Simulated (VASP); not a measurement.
# AlAs in VASP: notebook

AlAs is run at these levels: PBE+D3(BJ); tasks: single point.

Everything below comes from runs of VASP 6.6.1. Logs are shortened: lines on timing, memory, paths and dates and some standing lists are left out, and cuts for length are marked.

## 1. The cell of the first run

The cell holds a slab with vacuum, 4 atoms: a = 4.038 Å, b = 4.038 Å, c = 18.417 Å, α = 90.00°, β = 90.00°, γ = 120.00°.

## 2. Single point, PBE+D3(BJ) (layers slid over each other)

The input, INCAR:

```
PREC = Accurate ; ENCUT = 400
EDIFF = 1E-6 ; ISMEAR = 0
SIGMA = 0.05 ; LREAL = F
LASPH = T ; NELM = 120
ALGO = Normal ; ISIF = 2
LWAVE = F ; LCHARG = F
LDIPOL = T ; IDIPOL = 3
DIPOL = 0.5 0.5 0.374 ; GGA = PE
IVDW = 12 ; NBANDS = 16
GGA_COMPAT = F ; NELMDL = -8
```

The input, KPOINTS:

```
Automatic mesh
0
Gamma
  9 9 1
```

The input, POSCAR:

```
AlAs
1.0
    4.0381638297      0.0000000000      0.0000000000
   -2.0190819148      3.4971524611      0.0000000000
    0.0000000000      0.0000000000     18.4172773816
Al As
2 2
Direct
    0.3333333333      0.6666666667      0.2692384215
    0.3333333333      1.6666666667      0.5042698326
    0.6666666667      0.3333333333      0.2443357890
    0.6666666667      1.3333333333      0.4793672000
```

Potentials or basis: VASP PAW PBE potentials, release 64 (Al, As).

On the command line:

```sh
$ cat potpaw_PBE.64/Al/POTCAR potpaw_PBE.64/As/POTCAR > POTCAR
$ mpirun -np 1 vasp_std > vasp.out
```

OUTCAR:

```text
PREC = Accurate
   ENCUT = 400
   EDIFF = 1E-6
   ISMEAR = 0
   LREAL = F
   LASPH = T
   NELM = 120
   ISIF = 2
   GGA = PE
   IVDW = 12
   NELMDL = -8
 IVDW          = 12

 ion  position               nearest neighbor table
   1  0.333  0.667  0.269-   3 2.38   3 2.38   3 2.38
   2  0.333  0.667  0.504-   4 2.38   4 2.38   4 2.38
   3  0.667  0.333  0.244-   1 2.38   1 2.38   1 2.38
   4  0.667  0.333  0.479-   2 2.38   2 2.38   2 2.38

  LATTYP: Found a hexagonal cell.
 ALAT       =     4.0381638297
 C/A-ratio  =     4.5608049000

  Lattice vectors:

 A1 = (   4.0381638297,   0.0000000000,   0.0000000000)
 A2 = (  -2.0190819148,   3.4971524611,   0.0000000000)
 A3 = (   0.0000000000,   0.0000000000,  18.4172773816)

Analysis of symmetry for initial positions (statically):
=====================================================================
 Subroutine PRICEL returns:
 Original cell was already a primitive cell.

 Routine SETGRP: Setting up the symmetry group for a
 hexagonal supercell.

 Subroutine GETGRP returns: Found  6 space group operations
 (whereof  6 operations were pure point group operations)
 out of a pool of 24 trial point group operations.

The static configuration has the point symmetry C_3v.

Analysis of symmetry for dynamics (positions and initial velocities):
=====================================================================
 Subroutine PRICEL returns:
 Original cell was already a primitive cell.

 Routine SETGRP: Setting up the symmetry group for a
 hexagonal supercell.

 Subroutine GETGRP returns: Found  6 space group operations
 (whereof  6 operations were pure point group operations)
 out of a pool of 24 trial point group operations.

The dynamic configuration has the point symmetry C_3v.

 Subroutine INISYM returns: Found  6 space group operations
 (whereof  6 operations are pure point group operations),
 and found     1 'primitive' translations

----------------------------------------------------------------------------------------

                                     Primitive cell

  volume of cell :     260.0902

  direct lattice vectors                    reciprocal lattice vectors
     4.038163830  0.000000000  0.000000000     0.247637303  0.142973464  0.000000000
    -2.019081915  3.497152461  0.000000000     0.000000000  0.285946927  0.000000000
     0.000000000  0.000000000 18.417277382     0.000000000  0.000000000  0.054296842

  length of vectors
     4.038163830  4.038163830 18.417277382     0.285946927  0.285946927  0.054296842

  position of ions in fractional coordinates (direct lattice)
     0.333333333  0.666666667  0.269238421
     0.333333333  0.666666667  0.504269833
     0.666666667  0.333333333  0.244335789
     0.666666667  0.333333333  0.479367200

  ion indices of the primitive-cell ions
   primitive index   ion index
                 1           1
                 2           2
                 3           3
                 4           4

----------------------------------------------------------------------------------------

 KPOINTS: Automatic mesh

Automatic generation of k-mesh.
 Grid dimensions read from file:
 generate k-points for:    9    9    1

 Generating k-lattice:

  Cartesian coordinates                     Fractional coordinates (reciprocal lattice)
     0.027515256  0.015885940  0.000000000     0.111111111  0.000000000  0.000000000
     0.000000000  0.031771881  0.000000000     0.000000000  0.111111111  0.000000000
     0.000000000  0.000000000  0.054296842     0.000000000  0.000000000  1.000000000

  Length of vectors
     0.031771881  0.031771881  0.054296842

  Shift w.r.t. Gamma in fractional coordinates (k-lattice)
     0.000000000  0.000000000  0.000000000

 Subroutine IBZKPT returns following result:
 ===========================================

 Found     12 irreducible k-points:

 Following reciprocal coordinates:
            Coordinates               Weight
  0.000000  0.000000  0.000000      1.000000
  0.111111  0.000000  0.000000      6.000000
  0.222222  0.000000  0.000000      6.000000
  0.333333 -0.000000  0.000000      6.000000
  0.444444  0.000000  0.000000      6.000000
  0.111111  0.111111  0.000000      6.000000
  0.222222  0.111111  0.000000     12.000000
  0.333333  0.111111  0.000000     12.000000
  0.444444  0.111111  0.000000      6.000000
  0.222222  0.222222  0.000000      6.000000
  0.333333  0.222222  0.000000     12.000000
  0.333333  0.333333  0.000000      2.000000
   k-points           NKPTS =     12   k-points in BZ     NKDIM =     12   number of bands    NBANDS=     16
   number of dos      NEDOS =    301   number of ions     NIONS =      4
   total plane-waves  NPLWV =  94080
   dimension x,y,z NGX =    28 NGY =   28 NGZ =  120
   dimension x,y,z NGXF=    56 NGYF=   56 NGZF=  240
   ions per type =               2   2
   NGX,Y,Z   is equivalent  to a cutoff of  11.53, 11.53, 10.83 a.u.
   NGXF,Y,Z  is equivalent  to a cutoff of  23.05, 23.05, 21.66 a.u.
 SYSTEM =  unknown system
   PREC   = accura    normal or accurate (medium, high low for compatibility)
   ISTART =      0    job   : 0-new  1-cont  2-samecut
   ICHARG =      2    charge: 1-file 2-atom 10-const
   ISPIN  =      1    spin polarized calculation?
   LNONCOLLINEAR =      F non collinear calculations
   LSORBIT =      F    spin-orbit coupling
   LASPH  =      T    aspherical Exc in radial PAW
   ENCUT  =  400.0 eV  29.40 Ry    5.42 a.u.   6.59  6.59 30.03*2*pi/ulx,y,z
   NELM   =    120;   NELMIN=  2; NELMDL= -8     # of ELM steps
   EDIFF  = 0.1E-05   stopping-criterion for ELM
   LREAL  =      F    real-space projection
   EDIFFG = 0.1E-04   stopping-criterion for IOM
   NSW    =      0    number of steps for IOM
   IBRION =     -1    ionic relax: 0-MD 1-quasi-New 2-CG
   NFREE  =      0    steps in history (QN), initial steepest desc. (CG)
   ISIF   =      2    stress and relaxation
   ISYM   =      2    0-nonsym 1-usesym 2-fastsym
   POTIM  = 0.5000    time-step for ionic-motion
   TEBEG  =    0.0;   TEEND  =   0.0 temperature during run
   PSTRESS=    0.0 pullay stress
   NELECT =      16.0000    total number of electrons
   NUPDOWN=      -1.0000    fix difference up-down
   EMIN   =  10.00;   EMAX   =-10.00  energy-range for DOS
   EFERMI =   0.00;   METHOD = LEGACY
   ISMEAR =     0;   SIGMA  =   0.05  broadening in eV -4-tet -1-fermi 0-gaus
   EFERMI_NEDOS =   21; number of points for ismear=-14 and -15
   IALGO  =     38    algorithm
   IMIX   =      4    mixing-type and parameters
     AMIX     =   0.40;   BMIX     =  1.00
     AMIX_MAG =   1.60;   BMIX_MAG =  1.00
  volume/ion in A,a.u.               =      65.02       438.79
  Fermi-wavevector in a.u.,A,eV,Ry     =   0.646259  1.221253  5.682489  0.417651
  Thomas-Fermi vector in A             =   1.714184
   LORBIT       =      0    0 simple, 1 ext, 2 COOP (PROOUT), +10 PAW based schemes
   GGA     = PE    functional components
   LHFCALC =     F    Hartree Fock is set to
   AEXX    =    0.0000 exact exchange contribution
   IVDW    =    12    specifies the selected vdW correction
   LEPSILON=     F    determine dielectric tensor
   LRPA    =     F    only Hartree local field effects (RPA)
 non-spin polarized calculation
 Gauss-broadening in eV      SIGMA  =   0.05
  energy-cutoff  :      400.00
  volume of cell :      260.09
 maximum number of plane-waves:      4789
 NGX is ok and might be reduce to    28
   NGX = 13   NGY = 13   NGZ = 61

 number of electron      16.0000000 magnetization

 dipolmoment           0.000000      0.000000     -0.120410 electrons x Angstroem

 Free energy of the ion-electron system (eV)
  ---------------------------------------------------
  ext. energy  EPLUGINS =         0.00000000
  ---------------------------------------------------
  free energy    TOTEN  =       -16.71137677 eV

  energy without entropy =      -16.71137677  energy(sigma->0) =      -16.71137677

 E-fermi :  -1.2864     XC(G=0):  -4.0999

 val. band max:       -1.5578242446   @ k =   0.3333   0.3333   0.0000
 cond. band min:      -0.7325897231   @ k =   0.0000   0.0000   0.0000
 fundamental gap:      0.8252345215
 Fermi energy:        -1.2863787495

 k-point     1 :       0.0000    0.0000    0.0000
  band No.  band energies     occupation
      1     -13.3664      2.00000
      2     -12.5836      2.00000
      3      -4.7797      2.00000
      4      -3.5697      2.00000
      5      -3.0163      2.00000
      6      -3.0163      2.00000
[... 8 lines left out ...]
     15       3.0600      0.00000
     16       3.1095      0.00000

 k-point     2 :       0.1111    0.0000    0.0000
  band No.  band energies     occupation
      1     -13.2671      2.00000
      2     -12.4844      2.00000
      3      -4.7051      2.00000
      4      -4.0224      2.00000
      5      -3.4405      2.00000
      6      -3.1889      2.00000
[... 8 lines left out ...]
     15       3.0529      0.00000
     16       3.1755      0.00000

 k-point     3 :       0.2222    0.0000    0.0000
  band No.  band energies     occupation
      1     -12.9883      2.00000
      2     -12.2060      2.00000
      3      -5.5172      2.00000
      4      -4.7921      2.00000
      5      -4.1143      2.00000
      6      -3.5568      2.00000
[... 8 lines left out ...]
     15       3.7219      0.00000
     16       3.8264      0.00000

 k-point     4 :       0.3333   -0.0000    0.0000
  band No.  band energies     occupation
      1     -12.6040      2.00000
      2     -11.8225      2.00000
      3      -6.7476      2.00000
      4      -5.9660      2.00000
      5      -3.8974      2.00000
      6      -3.6542      2.00000
[... 8 lines left out ...]
     15       4.6220      0.00000
     16       5.0104      0.00000

 k-point     5 :       0.4444    0.0000    0.0000
  band No.  band energies     occupation
      1     -12.2900      2.00000
      2     -11.5092      2.00000
      3      -7.5095      2.00000
      4      -6.7214      2.00000
      5      -4.0901      2.00000
      6      -3.3125      2.00000
[... 8 lines left out ...]
     15       5.0234      0.00000
     16       5.1215      0.00000

 k-point     6 :       0.1111    0.1111    0.0000
  band No.  band energies     occupation
      1     -13.0775      2.00000
      2     -12.2951      2.00000
      3      -5.1157      2.00000
      4      -4.5235      2.00000
      5      -4.0519      2.00000
      6      -3.5777      2.00000
[... 8 lines left out ...]
     15       3.1301      0.00000
     16       3.8304      0.00000

 k-point     7 :       0.2222    0.1111    0.0000
  band No.  band energies     occupation
      1     -12.7415      2.00000
      2     -11.9596      2.00000
      3      -6.2520      2.00000
      4      -5.4788      2.00000
      5      -4.1109      2.00000
      6      -3.8372      2.00000
[... 8 lines left out ...]
     15       3.6558      0.00000
     16       4.2482      0.00000

 k-point     8 :       0.3333    0.1111    0.0000
  band No.  band energies     occupation
      1     -12.3760      2.00000
      2     -11.5949      2.00000
      3      -7.1906      2.00000
      4      -6.4044      2.00000
      5      -4.4819      2.00000
      6      -3.7067      2.00000
[... 8 lines left out ...]
     15       4.5706      0.00000
     16       4.8005      0.00000

 k-point     9 :       0.4444    0.1111    0.0000
  band No.  band energies     occupation
      1     -12.2031      2.00000
      2     -11.4224      2.00000
      3      -7.5657      2.00000
      4      -6.7768      2.00000
      5      -4.6112      2.00000
      6      -3.8340      2.00000
[... 8 lines left out ...]
     15       4.6480      0.00000
     16       5.2055      0.00000

 k-point    10 :       0.2222    0.2222    0.0000
  band No.  band energies     occupation
      1     -12.4118      2.00000
      2     -11.6306      2.00000
      3      -6.9438      2.00000
      4      -6.1593      2.00000
      5      -4.8730      2.00000
      6      -4.0927      2.00000
[... 8 lines left out ...]
     15       3.5895      0.00000
     16       3.9278      0.00000

 k-point    11 :       0.3333    0.2222    0.0000
  band No.  band energies     occupation
      1     -12.1545      2.00000
      2     -11.3739      2.00000
      3      -7.3981      2.00000
      4      -6.6091      2.00000
      5      -5.3225      2.00000
      6      -4.5416      2.00000
[... 8 lines left out ...]
     15       4.3217      0.00000
     16       4.8937      0.00000

 k-point    12 :       0.3333    0.3333    0.0000
  band No.  band energies     occupation
      1     -12.0606      2.00000
      2     -11.2803      2.00000
      3      -7.4262      2.00000
      4      -6.6360      2.00000
      5      -5.7022      2.00000
      6      -4.9202      2.00000
[... 8 lines left out ...]
     15       4.8079      0.00000
     16       4.8384      0.00000

------------------------ aborting loop because EDIFF is reached ----------------------------------------

 vacuum level on the upper side and lower side of the slab       (xc-potential included)        -0.763         0.729

 Edisp (eV)   -0.69925

 E8    (eV) :    -0.3134

  FORCE on cell =-STRESS in cart. coord.  units (eV):
  Direction    XX          YY          ZZ          XY          YZ          ZX
  --------------------------------------------------------------------------------------
  -------------------------------------------------------------------------------------
  Total      -0.08369    -0.08369     0.12855    -0.00000    -0.00000     0.00000
  in kB      -0.51552    -0.51552     0.79187    -0.00000    -0.00000     0.00000
  external pressure =       -0.08 kB  Pullay stress =        0.00 kB

 VOLUME and BASIS-vectors are now :
 -----------------------------------------------------------------------------
  energy-cutoff  :      400.00
  volume of cell :      260.09
      direct lattice vectors                 reciprocal lattice vectors
     4.038163830  0.000000000  0.000000000     0.247637303  0.142973464  0.000000000
    -2.019081915  3.497152461  0.000000000     0.000000000  0.285946927  0.000000000
     0.000000000  0.000000000 18.417277382     0.000000000  0.000000000  0.054296842

 POSITION                                       TOTAL-FORCE (eV/Angst)
 -----------------------------------------------------------------------------------
     -0.00000      2.33143      4.95864        -0.000000      0.000000      0.016583
     -0.00000      2.33143      9.28728         0.000000     -0.000000      0.061809
      2.01908      1.16572      4.50000         0.000000     -0.000000     -0.042193
      2.01908      1.16572      8.82864         0.000000      0.000000     -0.036199
 -----------------------------------------------------------------------------------
    total drift:                               -0.000000     -0.000000     -0.000017

  FREE ENERGIE OF THE ION-ELECTRON SYSTEM (eV)
  ---------------------------------------------------
  free  energy   TOTEN  =       -17.4106255648 eV

  energy  without entropy=      -17.4106255648  energy(sigma->0) =      -17.41062556

 vacuum level on the upper side and lower side of the slab         2.366         3.909
```

It used 92 s of CPU time on 1 thread of Intel Xeon 8481C, with other jobs on the host.

What came out:

- Free energy: -17.4106 eV
- Largest force: 0.062 eV/Å
- Band gap on the k mesh: 0.83 eV (least direct gap 0.94 eV)
- Dispersion energy per atom: -0.175 eV

Forces in eV/Å, atoms in the order of the input:
```
Al   0.000  0.000  0.017
Al   0.000  0.000  0.062
As   0.000  0.000 -0.042
As   0.000  0.000 -0.036
```

Levels at points of the mesh, in eV from the valence-band top:
```csv
k point,band 6,band 7,band 8,band 9,band 10,band 11
"(0.00, 0.00, 0.00)",-1.46,-0.68,-0.68,0.83,1.79,2.86
```

Caveat: the cell differs from its parent crystal (layers slid over each other).

(Part 1 of 2 ends here.)
